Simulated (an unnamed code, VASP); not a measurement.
# One calculation of KSnO3, two programs

```xyz
10
Lattice="0.0000 -3.4438 5.0243 2.8432 -1.9432 -5.0243 3.6817 1.9432 5.0243" Properties=species:S:1:pos:R:3 pbc="T T T"
K     1.3417   -2.7357    1.8173
K     5.1832   -0.7082    3.2070
Sn    2.0999   -2.3355    5.7840
Sn    4.4250   -1.1083   -0.7597
O     4.3228    0.2256    1.1405
O     3.3846   -0.5210    4.8233
O     5.4687   -3.0818    2.7985
O     2.2021   -3.6694    3.8838
O     3.1403   -2.9228    0.2010
O     1.0562   -0.3620    2.2258
```

Alike in both runs: task single point; functional r2SCAN; k mesh 6 × 6 × 6; no spin polarisation.

|  | VASP | unnamed code |
| --- | --- | --- |
| version | VASP 6.6.1 | unnamed code |
| potentials or method | VASP PAW PBE potentials, release 64 (K_sv, Sn_d, O) | PAW plane waves |
| plane-wave cutoff (eV) | 520 | 500 |
| occupations | fermi-dirac, width 0.1 eV | fermi-dirac |
| valence electrons in the cell | 82 | 82 |

|  | VASP | unnamed code | unnamed code less VASP |
| --- | --- | --- | --- |
| pressure (GPa) | -13.6 | -13.9 | -0.30 |
| traceless stress, the component that is largest in VASP (GPa) | 0.23 | 0.27 | +0.040 |
| rms of the force components (eV/Å) | 1.620 | 1.623 | +0.0028 |

VASP's potentials were made for PBE, not for r2SCAN. Atom by atom the forces differ by 0.006 eV/Å (rms over components). The unnamed code's warnings: structure snapped to symmetry.
